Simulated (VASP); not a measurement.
# CdSb2C (I-42d) in VASP: relaxation of cell and atoms with PBE

Aim: the relaxation of cell and atoms of CdSb2C with PBE.

Everything below comes from runs of VASP 6.6.1. Logs are shortened: lines on timing, memory, paths and dates and some standing lists are left out, and cuts for length are marked.

## (1) The cell of the first run

It takes space group I-42d (No. 122, tetragonal). The conventional cell has a = 5.661 Å, b = 5.661 Å, c = 11.322 Å, α = 90.00°, β = 90.00°, γ = 90.00°. Cd (site symmetry -4) has 4 Sb at 2.45 Å within 3.2 Å. Sb (site symmetry 2) has 2 Cd at 2.45 Å and 2 C at 2.45 Å within 3.2 Å. C (site symmetry -4) has 4 Sb at 2.45 Å within 3.2 Å.

## (2) Relaxation of cell and atoms, PBE

The input, INCAR:

```
PREC     = Accurate       # precision mode
ENCUT    = 600            # plane-wave cutoff, eV
EDIFF    = 1E-7           # SCF threshold, eV
ISMEAR   = -1             # smearing method
SIGMA    = 0.02           # smearing width, eV
LREAL    = F              # projectors in reciprocal space
LASPH    = T              # aspherical terms in the spheres
NELM     = 120            # most SCF steps
ALGO     = Normal         # electronic algorithm
ISIF     = 3              # what is computed and relaxed
LWAVE    = F              # write WAVECAR
LCHARG   = F              # write CHGCAR
GGA      = PE             # functional
IBRION   = 2              # ionic algorithm
NSW      = 80             # ionic steps
EDIFFG   = -0.005         # ionic threshold
GGA_COMPAT= F            
NELMIN   = 4
```

The input, KPOINTS:

```
regular mesh
0
Gamma
  6 6 6
```

The input, POSCAR:

```
CdSb2C
1.0
   -2.8305174297      2.8305174297      5.6610348595
    2.8305174297     -2.8305174297      5.6610348595
    2.8305174297      2.8305174297     -5.6610348595
Cd Sb C
2 4 2
Direct
    0.0000000000      0.0000000000      0.0000000000
    0.7500000000      0.2500000000      0.5000000000
    0.3750000000      0.3750000000      0.5000000000
    0.1250000000      0.6250000000      0.0000000000
    0.8750000000      0.8750000000      0.5000000000
    0.6250000000      0.1250000000      0.0000000000
    0.5000000000      0.5000000000      0.0000000000
    0.2500000000      0.7500000000      0.5000000000
```

Potentials or basis: VASP PAW PBE potentials, release 64 (Cd, Sb, C).

Command:

```sh
$ cat potpaw_PBE.64/Cd/POTCAR potpaw_PBE.64/Sb/POTCAR potpaw_PBE.64/C/POTCAR > POTCAR
$ mpirun -np 1 vasp_std > vasp.out
```

OUTCAR:

```text
PREC = Accurate
   ENCUT = 600
   EDIFF = 1E-7
   ISMEAR = -1
   LREAL = F
   LASPH = T
   NELM = 120
   ISIF = 3
   GGA = PE
   IBRION = 2
   NSW = 80
   EDIFFG = -0.005
   NELMIN = 4

 ion  position               nearest neighbor table
   1  0.000  0.000  0.000-   3 2.45   4 2.45   6 2.45   5 2.45
   2  0.750  0.250  0.500-   3 2.45   4 2.45   5 2.45   6 2.45
   3  0.375  0.375  0.500-   2 2.45   7 2.45   8 2.45   1 2.45
   4  0.125  0.625  0.000-   1 2.45   7 2.45   8 2.45   2 2.45
   5  0.875  0.875  0.500-   1 2.45   2 2.45   8 2.45   7 2.45
   6  0.625  0.125  0.000-   1 2.45   2 2.45   7 2.45   8 2.45
   7  0.500  0.500  0.000-   4 2.45   5 2.45   6 2.45   3 2.45
   8  0.250  0.750  0.500-   3 2.45   5 2.45   6 2.45   4 2.45

  LATTYP: Found a body centered tetragonal cell.
 ALAT       =     5.6610348594
 C/A-ratio  =     2.0000000000

  Lattice vectors:

 A1 = (  -2.8305174297,   2.8305174297,   5.6610348595)
 A2 = (   2.8305174297,  -2.8305174297,   5.6610348595)
 A3 = (   2.8305174297,   2.8305174297,  -5.6610348595)

Analysis of symmetry for initial positions (statically):
=====================================================================
 Subroutine PRICEL returns:
 Original cell was already a primitive cell.

 Routine SETGRP: Setting up the symmetry group for a
 body centered tetragonal supercell.

 Subroutine GETGRP returns: Found  8 space group operations
 (whereof  4 operations were pure point group operations)
 out of a pool of 16 trial point group operations.

The static configuration has the point symmetry S_4 .
 The point group associated with its full space group is D_2d.

Analysis of symmetry for dynamics (positions and initial velocities):
=====================================================================
 Subroutine PRICEL returns:
 Original cell was already a primitive cell.

 Routine SETGRP: Setting up the symmetry group for a
 body centered tetragonal supercell.

 Subroutine GETGRP returns: Found  8 space group operations
 (whereof  4 operations were pure point group operations)
 out of a pool of 16 trial point group operations.

The dynamic configuration has the point symmetry S_4 .
 The point group associated with its full space group is D_2d.

 Subroutine INISYM returns: Found  8 space group operations
 (whereof  4 operations are pure point group operations),
 and found     1 'primitive' translations

----------------------------------------------------------------------------------------

                                     Primitive cell

  volume of cell :     181.4210

  direct lattice vectors                    reciprocal lattice vectors
    -2.830517430  2.830517430  5.661034859     0.000000000  0.176646148  0.088323074
     2.830517430 -2.830517430  5.661034859     0.176646148  0.000000000  0.088323074
     2.830517430  2.830517430 -5.661034859     0.176646148  0.176646148  0.000000000

  length of vectors
     6.933323411  6.933323411  6.933323411     0.197496397  0.197496397  0.249815378

  position of ions in fractional coordinates (direct lattice)
     0.000000000  0.000000000  0.000000000
     0.750000000  0.250000000  0.500000000
     0.375000000  0.375000000  0.500000000
     0.125000000  0.625000000  0.000000000
     0.875000000  0.875000000  0.500000000
     0.625000000  0.125000000  0.000000000
     0.500000000  0.500000000  0.000000000
     0.250000000  0.750000000  0.500000000

  ion indices of the primitive-cell ions
   primitive index   ion index
                 1           1
                 2           2
                 3           3
                 4           4
                 5           5
                 6           6
                 7           7
                 8           8

----------------------------------------------------------------------------------------

 KPOINTS: regular mesh

Automatic generation of k-mesh.
 Grid dimensions read from file:
 generate k-points for:    6    6    6

 Generating k-lattice:

  Cartesian coordinates                     Fractional coordinates (reciprocal lattice)
     0.000000000  0.029441025  0.014720512     0.166666667  0.000000000  0.000000000
     0.029441025  0.000000000  0.014720512     0.000000000  0.166666667  0.000000000
     0.029441025  0.029441025  0.000000000     0.000000000  0.000000000  0.166666667

  Length of vectors
     0.032916066  0.032916066  0.041635896

  Shift w.r.t. Gamma in fractional coordinates (k-lattice)
     0.000000000  0.000000000  0.000000000

 Subroutine IBZKPT returns following result:
 ===========================================

 Found     30 irreducible k-points:

 Following reciprocal coordinates:
            Coordinates               Weight
  0.000000  0.000000  0.000000      1.000000
  0.166667 -0.000000  0.000000      8.000000
  0.333333 -0.000000  0.000000      8.000000
  0.500000  0.000000 -0.000000      4.000000
  0.166667  0.166667  0.000000      8.000000
  0.333333  0.166667  0.000000     16.000000
[... 16 lines left out ...]
 -0.333333 -0.333333  0.166667      8.000000
 -0.166667 -0.333333  0.166667      8.000000
 [... further k-points ...]
   k-points           NKPTS =     30   k-points in BZ     NKDIM =     30   number of bands    NBANDS=     31
   number of dos      NEDOS =    301   number of ions     NIONS =      8
   total plane-waves  NPLWV = 175616
   dimension x,y,z NGX =    56 NGY =   56 NGZ =   56
   dimension x,y,z NGXF=   112 NGYF=  112 NGZF=  112
   ions per type =               2   4   2
   NGX,Y,Z   is equivalent  to a cutoff of  13.43, 13.43, 13.43 a.u.
   NGXF,Y,Z  is equivalent  to a cutoff of  26.86, 26.86, 26.86 a.u.
 SYSTEM =  unknown system
   PREC   = accura    normal or accurate (medium, high low for compatibility)
   ISTART =      0    job   : 0-new  1-cont  2-samecut
   ICHARG =      2    charge: 1-file 2-atom 10-const
   ISPIN  =      1    spin polarized calculation?
   LNONCOLLINEAR =      F non collinear calculations
   LSORBIT =      F    spin-orbit coupling
   LASPH  =      T    aspherical Exc in radial PAW
   ENCUT  =  600.0 eV  44.10 Ry    6.64 a.u.  13.85 13.85 13.85*2*pi/ulx,y,z
   NELM   =    120;   NELMIN=  4; NELMDL= -5     # of ELM steps
   EDIFF  = 0.1E-06   stopping-criterion for ELM
   LREAL  =      F    real-space projection
   EDIFFG = -.5E-02   stopping-criterion for IOM
   NSW    =     80    number of steps for IOM
   IBRION =      2    ionic relax: 0-MD 1-quasi-New 2-CG
   NFREE  =      1    steps in history (QN), initial steepest desc. (CG)
   ISIF   =      3    stress and relaxation
   ISYM   =      2    0-nonsym 1-usesym 2-fastsym
   POTIM  = 0.5000    time-step for ionic-motion
   TEBEG  =    0.0;   TEEND  =   0.0 temperature during run
   PSTRESS=    0.0 pullay stress
   NELECT =      52.0000    total number of electrons
   NUPDOWN=      -1.0000    fix difference up-down
   EMIN   =  10.00;   EMAX   =-10.00  energy-range for DOS
   EFERMI =   0.00;   METHOD = LEGACY
   ISMEAR =    -1;   SIGMA  =   0.02  broadening in eV -4-tet -1-fermi 0-gaus
   EFERMI_NEDOS =   21; number of points for ismear=-14 and -15
   IALGO  =     38    algorithm
   IMIX   =      4    mixing-type and parameters
     AMIX     =   0.40;   BMIX     =  1.00
     AMIX_MAG =   1.60;   BMIX_MAG =  1.00
  volume/ion in A,a.u.               =      22.68       153.04
  Fermi-wavevector in a.u.,A,eV,Ry     =   1.079394  2.039759 15.852039  1.165092
  Thomas-Fermi vector in A             =   2.215358
   LORBIT       =      0    0 simple, 1 ext, 2 COOP (PROOUT), +10 PAW based schemes
   GGA     = PE    functional components
   LHFCALC =     F    Hartree Fock is set to
   AEXX    =    0.0000 exact exchange contribution
   IVDW    =     0    specifies the selected vdW correction
   LEPSILON=     F    determine dielectric tensor
   LRPA    =     F    only Hartree local field effects (RPA)
 conjugate gradient relaxation of ions
 non-spin polarized calculation
  energy-cutoff  :      600.00
  volume of cell :      181.42
 maximum number of plane-waves:      6098
   NGX = 27   NGY = 27   NGZ = 27

--------------------------------------- Ionic step        1  -------------------------------------------

 number of electron      51.9999998 magnetization

 Free energy of the ion-electron system (eV)
  ---------------------------------------------------
  ext. energy  EPLUGINS =         0.00000000
  ---------------------------------------------------
  free energy    TOTEN  =       -25.83372559 eV

  energy without entropy =      -25.83284390  energy(sigma->0) =      -25.83328474

------------------------ aborting loop because EDIFF is reached ----------------------------------------

  FORCE on cell =-STRESS in cart. coord.  units (eV):
  Direction    XX          YY          ZZ          XY          YZ          ZX
  --------------------------------------------------------------------------------------
  -------------------------------------------------------------------------------------
  Total       14.7266230     14.7266230     15.0062975      0.0000000     -0.0000000      0.0000000
  in kB      130.0547638    130.0547638    132.5246440      0.0000000     -0.0000000      0.0000000
  external PRESSURE =     130.8780572 kB  Pullay stress =       0.0000000 kB
[... 107 lines left out ...]
  FREE ENERGIE OF THE ION-ELECTRON SYSTEM (eV)
  ---------------------------------------------------
  free  energy   TOTEN  =       -29.3068392042 eV

  energy  without entropy=      -29.3048597981  energy(sigma->0) =      -29.30584950

 E-fermi :   5.2267     XC(G=0):  -9.6204

 val. band max:        5.1724888503   @ k =  -0.1667   0.3333   0.1667
 cond. band min:       5.6779889192   @ k =   0.5000   0.5000   0.0000
 fundamental gap:      0.5055000689
 Fermi energy:         5.2267303474

 k-point     1 :       0.0000    0.0000    0.0000
  band No.  band energies     occupation
      1      -8.2552      2.00000
      2      -6.0150      2.00000
      3      -4.8200      2.00000
      4      -4.5624      2.00000
      5      -4.5624      2.00000
      6      -3.6005      2.00000
[... 805 lines left out ...]
     30       7.2129      0.00000
     31       7.3764      0.00000

 [... further k-points ...]

[... ionic steps 4 to 11 ...]

--------------------------------------- Ionic step       12  -------------------------------------------

 number of electron      51.9999996 magnetization

------------------------ aborting loop because EDIFF is reached ----------------------------------------

  FORCE on cell =-STRESS in cart. coord.  units (eV):
  Direction    XX          YY          ZZ          XY          YZ          ZX
  --------------------------------------------------------------------------------------
  -------------------------------------------------------------------------------------
  Total        0.0244702      0.0244702      0.1047399      0.0000000      0.0000000      0.0000000
  in kB        0.2015750      0.2015750      0.8628018      0.0000000      0.0000000      0.0000000
  external PRESSURE =       0.4219839 kB  Pullay stress =       0.0000000 kB
[... 69 lines left out ...]
  energy  without entropy=      -30.9211749622  energy(sigma->0) =      -30.92120388

--------------------------------------- Ionic step       14  -------------------------------------------

 number of electron      51.9999996 magnetization

 Free energy of the ion-electron system (eV)
  ---------------------------------------------------
  ext. energy  EPLUGINS =         0.00000000
  ---------------------------------------------------
  free energy    TOTEN  =       -30.92127676 eV

  energy without entropy =      -30.92121893  energy(sigma->0) =      -30.92124784

 E-fermi :   5.2280     XC(G=0):  -9.5931

 val. band max:        5.1041958397   @ k =  -0.3333   0.3333   0.3333
 cond. band min:       5.3005166181   @ k =   0.0000   0.0000   0.0000
 fundamental gap:      0.1963207784
 Fermi energy:         5.2279909622

 k-point     1 :       0.0000    0.0000    0.0000
  band No.  band energies     occupation
      1      -8.3530      2.00000
      2      -6.0996      2.00000
      3      -4.6152      2.00000
      4      -4.6152      2.00000
      5      -4.5898      2.00000
      6      -3.6051      2.00000
[... 842 lines left out ...]
  FREE ENERGIE OF THE ION-ELECTRON SYSTEM (eV)
  ---------------------------------------------------
  free  energy   TOTEN  =       -30.9212767557 eV

  energy  without entropy=      -30.9212189254  energy(sigma->0) =      -30.92124784

 reached required accuracy - stopping structural energy minimisation
```

It took 27 min on 1 thread of Intel Xeon 6975P-C (Granite Rapids), shared host; peak memory 0.62 GiB.

What came out:

* Free energy: -30.9213 eV
* Relaxed volume: 24.33 Å³/atom
* Relaxed cell: a = 6.730 Å, b = 6.730 Å, c = 6.730 Å, α = 125.54°, β = 125.54°, γ = 80.64°
* Space group after relaxing (to 0.1 Å): I-42d (No. 122)
* Energy gained by relaxing: 635.9 meV/atom
* Ionic steps: 14
* Pressure after relaxing: 0.0 GPa
* Band gap on the k mesh: 0.20 eV (least direct gap 0.48 eV)

The path:
| step | energy change (eV) | largest force (eV/Å) | pressure (GPa) | volume (Å³) |
| --- | --- | --- | --- | --- |
| 1 | 0.0000 | 5.5481 | 13.09 | 181.42 |
| 2 | -3.3434 | 1.1619 | -6.81 | 234.54 |
| 3 | -3.4731 | 1.6672 | -5.06 | 223.01 |
| 4 | -4.5896 | 0.9277 | -2.48 | 205.44 |
| 5 | -4.9016 | 0.0984 | 1.11 | 192.49 |
| 6 | -4.9852 | 0.0907 | 0.16 | 195.45 |
| 7 | -5.0169 | 0.3014 | -0.88 | 199.15 |
| 8 | -5.0656 | 0.2492 | -0.01 | 195.66 |
| 9 | -5.0757 | 0.2105 | 0.61 | 193.33 |
| 10 | -5.0848 | 0.0206 | -0.48 | 196.07 |
| 11 | -5.0867 | 0.0476 | -0.16 | 195.26 |
| 12 | -5.0875 | 0.0025 | 0.04 | 194.50 |
| 13 | -5.0875 | 0.0072 | 0.02 | 194.57 |
| 14 | -5.0876 | 0.0007 | -0.01 | 194.66 |

Final structure:
```
Cd Sb C
1.0
    -3.07957    3.07957    5.13146
     3.07957   -3.07957    5.13146
     3.07957    3.07957   -5.13146
Cd Sb C
2 4 2
Direct
  0.00000 0.00000 0.00000
  0.75000 0.25000 0.50000
  0.37500 0.45235 0.57735
  0.20235 0.62500 0.07735
  0.87500 0.79765 0.42265
  0.54765 0.12500 0.92265
  0.50000 0.50000 0.00000
  0.25000 0.75000 0.50000
```

Levels at points of the mesh, in eV from the valence-band top:
| k point | band 22 | band 23 | band 24 | band 25 | band 26 | band 27 | band 28 | band 29 | band 30 | band 31 |
| --- | --- | --- | --- | --- | --- | --- | --- | --- | --- | --- |
| (0.00, 0.00, 0.00) | -2.22 | -2.22 | -0.38 | -0.38 | -0.28 | 0.20 | 0.40 | 0.52 | 2.48 | 2.48 |
| (0.50, 0.00, 0.00) | -3.01 | -2.14 | -1.64 | -0.71 | -0.31 | 1.37 | 1.43 | 2.12 | 2.32 | 3.10 |
| (0.50, 0.50, 0.00) | -2.34 | -1.31 | -1.31 | -0.57 | -0.57 | 0.50 | 0.50 | 1.91 | 1.91 | 3.08 |
| (0.50, 0.50, 0.50) | -2.36 | -2.27 | -2.27 | -0.38 | -0.38 | 0.65 | 0.65 | 1.89 | 1.89 | 2.33 |

Caveat: semilocal functionals underestimate gaps, and a narrow one can read as zero; spin-orbit coupling is left out, which moves the levels of the heavy elements.
